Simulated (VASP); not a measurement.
## Zr2F3: single point with PBE

Zr2F3:

```
CELL_PARAMETERS angstrom
3.53958 2.04358 2.01317
-3.53958 2.04358 2.01317
0.00000 -4.08715 2.01317
ATOMIC_POSITIONS crystal
Zr 0.73518 0.73518 0.73518
Zr 0.26482 0.26482 0.26482
F 0.00000 0.00000 0.50000
F 0.50000 0.00000 0.00000
F 0.00000 0.50000 0.00000
```

The cell was generated, and may not be a known phase.

```yaml
Program: VASP 6.6.1
Task: single point
Functional: PBE
Potentials_or_basis: VASP PAW PBE potentials, release 64 (Zr_sv, F)
Cutoff: 520 eV
k_mesh: 12 × 12 × 12
Occupations: gaussian, width 0.1 eV
Spin: no spin polarisation
Dipole_correction: no
Further_INCAR_settings: ALGO = Normal; EDIFF = 1e-06; NBANDS = 30
```

| Quantity | Value |
| --- | --- |
| Pressure | 0.0 GPa |
| Largest force | 0.019 eV/Å |
| Band gap on the k mesh | zero (an odd number of electrons rules out a gap without spin polarisation) |

Forces on the atoms (eV/Å):
```
Zr   0.000  0.000 -0.019
Zr   0.000  0.000  0.019
F    0.000  0.000  0.000
F    0.000  0.000  0.000
F    0.000  0.000  0.000
```

Stress tensor (GPa, compression positive):
```
 0.07  0.00  0.00
 0.00  0.07  0.00
 0.00  0.00 -0.12
```

Levels at points of the mesh, in eV from the Fermi level:
```tsv
k point	band 20	band 21	band 22	band 23	band 24	band 25	band 26	band 27
(0.00, 0.00, 0.00)	-6.26	-2.61	-0.45	0.16	0.16	0.35	0.35	2.67
(0.50, 0.00, 0.00)	-6.45	-0.31	-0.15	-0.14	0.63	1.10	1.50	1.68
(0.50, 0.50, 0.00)	-6.48	-1.75	-0.70	-0.16	0.90	1.39	1.45	2.29
(0.50, 0.50, 0.50)	-6.49	0.00	0.32	0.32	1.06	1.06	1.29	1.97
```

Run time: 10 min on 1 thread of Intel(R) Xeon(R) Platinum 8259CL CPU @ 2.50GHz (Skylake/Cascade Lake), with other jobs on the host, peak memory 0.49 GiB.

Caveat: an odd number of electrons without spin polarisation forces a metal; a magnetic or distorted state may lie lower.
